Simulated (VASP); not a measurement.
# FeSi2 (P4/mmm) in VASP: single point with r2SCAN

Aim: the single point of FeSi2 with r2SCAN.

All numbers are computed with VASP 6.6.1; they aren't measurements. Logs are shortened: lines on timing, memory, paths and dates and some standing lists are left out, and cuts for length are marked.

**1. The cell of the first run**

The structure is tetragonal, space group P4/mmm (No. 123). Conventional cell: a = 2.587 Å, b = 2.587 Å, c = 4.994 Å, α = 90.00°, β = 90.00°, γ = 90.00°. Fe (site symmetry 4/mmm) has 8 Si at 2.28 Å and 4 Fe at 2.59 Å within 3.0 Å. Si (site symmetry 4mm) has 6 Si at 2.26 to 2.74 Å and 4 Fe at 2.28 Å within 3.0 Å.

**2. Single point, r2SCAN, collinear spin, ferromagnetic start (11.14 Å³/atom)**

POSCAR reads:

```
FeSi2
1.0
    2.5869459327      0.0000000000      0.0000000000
    0.0000000000      2.5869459327      0.0000000000
    0.0000000000      0.0000000000      4.9935978711
Fe Si
1 2
Direct
    0.0000000000      0.0000000000      0.0000000000
    0.5000000000      0.5000000000      0.2739507587
    0.5000000000      0.5000000000      0.7260492413
```

INCAR.step1 reads:

```
SYSTEM = FeSi2
PREC = Accurate
ENCUT = 520
ISMEAR = 0
SIGMA = 0.1
LREAL = .FALSE.
LASPH = .TRUE.
NELM = 150
ISPIN = 2
MAGMOM = 0.18 0 0
LMAXMIX = 4
NBANDS = 19
GGA = PE
ALGO = Normal
EDIFF = 1E-4
LWAVE = .TRUE.
LCHARG = .FALSE.
```

INCAR.step2 reads:

```
SYSTEM = FeSi2
PREC = Accurate
ENCUT = 520
EDIFF = 1E-6
ISMEAR = 0
SIGMA = 0.1
LREAL = .FALSE.
LASPH = .TRUE.
NELM = 150
ALGO = Normal
ISIF = 2
LWAVE = .FALSE.
LCHARG = .FALSE.
ISPIN = 2
MAGMOM = 0.18 0 0
LORBIT = 11
LMAXMIX = 4
METAGGA = R2SCAN
LMIXTAU = .TRUE.
NBANDS = 19
ISTART = 1
```

KPOINTS reads:

```
regular mesh
0
G
  16 16 8
  0 0 0
```

Potentials or basis: VASP PAW PBE potentials, release 64 (Fe, Si).

Launch:

```bash
$ cat potpaw_PBE.64/Fe/POTCAR potpaw_PBE.64/Si/POTCAR > POTCAR
$ cp INCAR.step1 INCAR
$ mpirun -np 1 vasp_std > vasp.out
$ cp INCAR.step2 INCAR
$ mpirun -np 1 vasp_std > vasp.out
```

OUTCAR:

```text
SYSTEM = FeSi2
   PREC = Accurate
   ENCUT = 520
   EDIFF = 1E-6
   ISMEAR = 0
   LREAL = .FALSE.
   LASPH = .TRUE.
   NELM = 150
   ISIF = 2
   ISPIN = 2
   LORBIT = 11
   METAGGA = R2SCAN
   ISTART = 1

 ion  position               nearest neighbor table
   1  0.000  0.000  0.000-   2 2.28   3 2.28   2 2.28   3 2.28   2 2.28   3 2.28   2 2.28   3 2.28

   2  0.500  0.500  0.274-   3 2.26   1 2.28   1 2.28   1 2.28   1 2.28   3 2.74
   3  0.500  0.500  0.726-   2 2.26   1 2.28   1 2.28   1 2.28   1 2.28   2 2.74

  LATTYP: Found a simple tetragonal cell.
 ALAT       =     2.5869459327
 C/A-ratio  =     1.9303062379

  Lattice vectors:

 A1 = (   2.5869459327,   0.0000000000,   0.0000000000)
 A2 = (   0.0000000000,   2.5869459327,   0.0000000000)
 A3 = (   0.0000000000,   0.0000000000,   4.9935978711)

Analysis of symmetry for initial positions (statically):
=====================================================================
 Subroutine PRICEL returns:
 Original cell was already a primitive cell.

 Routine SETGRP: Setting up the symmetry group for a
 simple tetragonal supercell.

 Subroutine GETGRP returns: Found 16 space group operations
 (whereof 16 operations were pure point group operations)
 out of a pool of 16 trial point group operations.

The static configuration has the point symmetry D_4h.

Analysis of symmetry for dynamics (positions and initial velocities):
=====================================================================
 Subroutine PRICEL returns:
 Original cell was already a primitive cell.

 Routine SETGRP: Setting up the symmetry group for a
 simple tetragonal supercell.

 Subroutine GETGRP returns: Found 16 space group operations
 (whereof 16 operations were pure point group operations)
 out of a pool of 16 trial point group operations.

The dynamic configuration has the point symmetry D_4h.

Analysis of structural, dynamic, and magnetic symmetry:
=====================================================================
 Subroutine PRICEL returns:
 Original cell was already a primitive cell.

 Routine SETGRP: Setting up the symmetry group for a
 simple tetragonal supercell.

 Subroutine GETGRP returns: Found 16 space group operations
 (whereof 16 operations were pure point group operations)
 out of a pool of 16 trial point group operations.

The overall configuration has the point symmetry D_4h.

 Subroutine INISYM returns: Found 16 space group operations
 (whereof 16 operations are pure point group operations),
 and found     1 'primitive' translations

----------------------------------------------------------------------------------------

                                     Primitive cell

  volume of cell :      33.4186

  direct lattice vectors                    reciprocal lattice vectors
     2.586945933  0.000000000  0.000000000     0.386556204  0.000000000  0.000000000
     0.000000000  2.586945933  0.000000000     0.000000000  0.386556204  0.000000000
     0.000000000  0.000000000  4.993597871     0.000000000  0.000000000  0.200256413

  length of vectors
     2.586945933  2.586945933  4.993597871     0.386556204  0.386556204  0.200256413

  position of ions in fractional coordinates (direct lattice)
     0.000000000  0.000000000  0.000000000
     0.500000000  0.500000000  0.273950759
     0.500000000  0.500000000  0.726049241

  ion indices of the primitive-cell ions
   primitive index   ion index
                 1           1
                 2           2
                 3           3

----------------------------------------------------------------------------------------

 KPOINTS: regular mesh

Automatic generation of k-mesh.
 Grid dimensions read from file:
 generate k-points for:   16   16    8

 Generating k-lattice:

  Cartesian coordinates                     Fractional coordinates (reciprocal lattice)
     0.024159763  0.000000000  0.000000000     0.062500000  0.000000000  0.000000000
     0.000000000  0.024159763  0.000000000     0.000000000  0.062500000  0.000000000
     0.000000000  0.000000000  0.025032052     0.000000000  0.000000000  0.125000000

  Length of vectors
     0.024159763  0.024159763  0.025032052

  Shift w.r.t. Gamma in fractional coordinates (k-lattice)
     0.000000000  0.000000000  0.000000000

 Subroutine IBZKPT returns following result:
 ===========================================

 Found    225 irreducible k-points:

 Following reciprocal coordinates:
            Coordinates               Weight
  0.000000  0.000000  0.000000      1.000000
  0.062500  0.000000  0.000000      4.000000
  0.125000  0.000000  0.000000      4.000000
  0.187500  0.000000  0.000000      4.000000
  0.250000  0.000000  0.000000      4.000000
  0.312500  0.000000  0.000000      4.000000
[... 16 lines left out ...]
  0.437500  0.125000  0.000000      8.000000
  0.500000  0.125000  0.000000      4.000000
 [... further k-points ...]
   k-points           NKPTS =    225   k-points in BZ     NKDIM =    225   number of bands    NBANDS=     19
   number of dos      NEDOS =    301   number of ions     NIONS =      3
   total plane-waves  NPLWV =  16000
   dimension x,y,z NGX =    20 NGY =   20 NGZ =   40
   dimension x,y,z NGXF=    40 NGYF=   40 NGZF=   80
   ions per type =               1   2
   NGX,Y,Z   is equivalent  to a cutoff of  12.85, 12.85, 13.32 a.u.
   NGXF,Y,Z  is equivalent  to a cutoff of  25.71, 25.71, 26.63 a.u.
 SYSTEM =  FeSi2
   PREC   = accura    normal or accurate (medium, high low for compatibility)
   ISTART =      1    job   : 0-new  1-cont  2-samecut
   ICHARG =      0    charge: 1-file 2-atom 10-const
   ISPIN  =      2    spin polarized calculation?
   LNONCOLLINEAR =      F non collinear calculations
   LSORBIT =      F    spin-orbit coupling
   LASPH  =      T    aspherical Exc in radial PAW
   ENCUT  =  520.0 eV  38.22 Ry    6.18 a.u.   4.81  4.81  9.28*2*pi/ulx,y,z
   NELM   =    150;   NELMIN=  2; NELMDL=  0     # of ELM steps
   EDIFF  = 0.1E-05   stopping-criterion for ELM
   LREAL  =      F    real-space projection
   EDIFFG = 0.1E-04   stopping-criterion for IOM
   NSW    =      0    number of steps for IOM
   IBRION =     -1    ionic relax: 0-MD 1-quasi-New 2-CG
   NFREE  =      0    steps in history (QN), initial steepest desc. (CG)
   ISIF   =      2    stress and relaxation
   ISYM   =      2    0-nonsym 1-usesym 2-fastsym
   POTIM  = 0.5000    time-step for ionic-motion
   TEBEG  =    0.0;   TEEND  =   0.0 temperature during run
   PSTRESS=    0.0 pullay stress
   NELECT =      16.0000    total number of electrons
   NUPDOWN=      -1.0000    fix difference up-down
   EMIN   =  10.00;   EMAX   =-10.00  energy-range for DOS
   EFERMI =   0.00;   METHOD = LEGACY
   ISMEAR =     0;   SIGMA  =   0.10  broadening in eV -4-tet -1-fermi 0-gaus
   EFERMI_NEDOS =   21; number of points for ismear=-14 and -15
   IALGO  =     38    algorithm
   IMIX   =      4    mixing-type and parameters
     AMIX     =   0.40;   BMIX     =  1.00
     AMIX_MAG =   1.60;   BMIX_MAG =  1.00
  volume/ion in A,a.u.               =      11.14        75.17
  Fermi-wavevector in a.u.,A,eV,Ry     =   1.280714  2.420198 22.316652  1.640228
  Thomas-Fermi vector in A             =   2.413126
   LORBIT       =     11    0 simple, 1 ext, 2 COOP (PROOUT), +10 PAW based schemes
   METAGGA = R2SCAN    functional components
   LHFCALC =     F    Hartree Fock is set to
   AEXX    =    0.0000 exact exchange contribution
   IVDW    =     0    specifies the selected vdW correction
   LEPSILON=     F    determine dielectric tensor
   LRPA    =     F    only Hartree local field effects (RPA)
 spin polarized calculation
 Gauss-broadening in eV      SIGMA  =   0.10
  energy-cutoff  :      520.00
  volume of cell :       33.42
 maximum number of plane-waves:       916
 NGX is ok and might be reduce to    20

 number of electron      16.0000002 magnetization       0.0003562

 Free energy of the ion-electron system (eV)
  ---------------------------------------------------
  ext. energy  EPLUGINS =         0.00000000
  ---------------------------------------------------
  free energy    TOTEN  =       -32.34532581 eV

  energy without entropy =      -32.34040325  energy(sigma->0) =      -32.34286453

 E-fermi :  11.4618     XC(G=0): -13.3241

 val. band max:       11.4569697193   @ k =   0.3750   0.3750   0.2500
 cond. band min:      11.4656654972   @ k =   0.3750   0.1875   0.0000
 fundamental gap:      0.0086957779
 Fermi energy:        11.4618297582

 spin component 1

 k-point     1 :       0.0000    0.0000    0.0000
  band No.  band energies     occupation
      1      -4.2380      1.00000
      2       1.1635      1.00000
      3       2.2049      1.00000
      4       7.2946      1.00000
      5       9.2981      1.00000
      6       9.5895      1.00000
[... 11 lines left out ...]
     18      23.9724      0.00000
     19      27.8875      0.00000
[... 489 lines left out ...]
      3       3.8547      1.00000
      4       6.1297      1.00000
      5       6.6879      1.00000
      6       8.0075      1.00000
[... 11 lines left out ...]
     18      25.3950      0.00000
     19      26.1640      0.00000

 [... further k-points ...]

 spin component 2

 k-point     1 :       0.0000    0.0000    0.0000
  band No.  band energies     occupation
      1      -4.2380      1.00000
      2       1.1634      1.00000
      3       2.2050      1.00000
      4       7.2954      1.00000
      5       9.2987      1.00000
      6       9.5897      1.00000
[... 11 lines left out ...]
     18      23.9724      0.00000
     19      27.8875      0.00000
[... 489 lines left out ...]
      3       3.8547      1.00000
      4       6.1297      1.00000
      5       6.6879      1.00000
      6       8.0081      1.00000
[... 11 lines left out ...]
     18      25.3950      0.00000
     19      26.1640      0.00000

 [... further k-points ...]

------------------------ aborting loop because EDIFF is reached ----------------------------------------

  FORCE on cell =-STRESS in cart. coord.  units (eV):
  Direction    XX          YY          ZZ          XY          YZ          ZX
  --------------------------------------------------------------------------------------
  -------------------------------------------------------------------------------------
  Total        4.8418971      4.8418971      4.7444851      0.0000000      0.0000000      0.0000000
  in kB      232.1335280    232.1335280    227.4633330      0.0000000      0.0000000      0.0000000
  external PRESSURE =     230.5767963 kB  Pullay stress =       0.0000000 kB

 VOLUME and BASIS-vectors are now :
 -----------------------------------------------------------------------------
  energy-cutoff  :      520.00
  volume of cell :       33.42
      direct lattice vectors                 reciprocal lattice vectors
     2.586945933  0.000000000  0.000000000     0.386556204  0.000000000  0.000000000
     0.000000000  2.586945933  0.000000000     0.000000000  0.386556204  0.000000000
     0.000000000  0.000000000  4.993597871     0.000000000  0.000000000  0.200256413

 POSITION                                       TOTAL-FORCE (eV/Angst)
 -----------------------------------------------------------------------------------
      0.00000      0.00000      0.00000         0.000000     -0.000000      0.000000
      1.29347      1.29347      1.36800         0.000000     -0.000000      0.048700
      1.29347      1.29347      3.62560        -0.000000      0.000000     -0.048700
 -----------------------------------------------------------------------------------
    total drift:                                0.000000      0.000000      0.000000

  FREE ENERGIE OF THE ION-ELECTRON SYSTEM (eV)
  ---------------------------------------------------
  free  energy   TOTEN  =       -32.3453258118 eV

  energy  without entropy=      -32.3404032522  energy(sigma->0) =      -32.34286453

 total charge

# of ion       s       p       d       tot
------------------------------------------
    1        0.521   0.844   6.814   8.179
    2        0.729   0.980   0.000   1.708
    3        0.729   0.980   0.000   1.708
--------------------------------------------------
tot          1.978   2.804   6.814  11.596

 magnetization (x)

# of ion       s       p       d       tot
------------------------------------------
    1       -0.000  -0.000   0.000   0.000
    2       -0.000  -0.000   0.000  -0.000
    3       -0.000  -0.000   0.000  -0.000
--------------------------------------------------
tot         -0.000  -0.000   0.000   0.000
```

Wall time 19 min (1 thread of Intel Xeon 8259CL, shared host); peak memory 0.33 GiB.

What came out:

* Free energy: -32.3453 eV
* Pressure: 23.1 GPa
* Largest force: 0.049 eV/Å
* Band gap on the k mesh: zero (filled and empty bands overlap)
* Net moment: 0.00 μB per cell
* Valence electrons inside the program's atomic spheres: Fe 8.18; Si 1.71

Forces in eV/Å, atoms in the order of the input:
```
Fe   0.000  0.000  0.000
Si   0.000  0.000  0.049
Si   0.000  0.000 -0.049
```

Caveat: the cell stands under pressure; the PAW data sets were made with another functional, which shifts forces and pressure a little.
